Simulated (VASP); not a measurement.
Write the native input for VASP 6.6.1 that does the following.

| Item | Value |
| --- | --- |
| Task | single point |
| Functional | LDA |
| Potentials or basis | VASP PAW LDA potentials, release 64 (Mg, Te, S) |
| Cutoff | 600 eV |
| k mesh | 6 × 6 × 6 |
| Occupations | gaussian, width 0.1 eV |
| Spin | no spin polarisation |
| Dipole correction | no |
| Further INCAR settings | ALGO = Normal; EDIFF = 1e-06; NBANDS = 16 |

The structure of Mg2TeS lies in POSCAR:

```
Mg2TeS
1.0
    2.1547700298      1.2440570568      7.0815099340
   -2.1547700298      1.2440570568      7.0815099340
    0.0000000000     -2.4881141135      7.0815099340
Mg Te S
2 1 1
Direct
    0.9907243300      0.9907243300      0.9907243300
    0.5100550000      0.5100550000      0.5100550000
    0.1230970000      0.1230970000      0.1230970000
    0.6261210000      0.6261210000      0.6261210000
```

The input as run:

INCAR

```
PREC     = Accurate       # precision mode
ENCUT    = 600            # plane-wave cutoff, eV
EDIFF    = 1E-6           # SCF threshold, eV
ISMEAR   = 0              # smearing method
SIGMA    = 0.1            # smearing width, eV
LREAL    = F              # projectors in reciprocal space
LASPH    = T              # aspherical terms in the spheres
NELM     = 120            # most SCF steps
ALGO     = Normal         # electronic algorithm
ISIF     = 2              # what is computed and relaxed
LWAVE    = F              # write WAVECAR
LCHARG   = F              # write CHGCAR
NBANDS   = 16             # bands
GGA_COMPAT= F
```

KPOINTS

```
Automatic mesh
0
Gamma
  6 6 6
```

Potentials or basis: VASP PAW LDA potentials, release 64 (Mg, Te, S).

Run with:

```bash
$ cat potpaw_LDA.64/Mg/POTCAR potpaw_LDA.64/Te/POTCAR potpaw_LDA.64/S/POTCAR > POTCAR
$ mpirun -np 1 vasp_std > vasp.out
```

It gave:

```json
{
  "Pressure": "-2.8 GPa",
  "Largest force": "0.041 eV/Å",
  "Band gap on the k mesh": "1.27 eV"
}
```

Caveat: spin-orbit coupling is left out, which moves the levels of the heavy elements.

Wall time 3.2 min on 1 thread of Intel Xeon 8481C (shared host), peak memory 0.41 GiB.
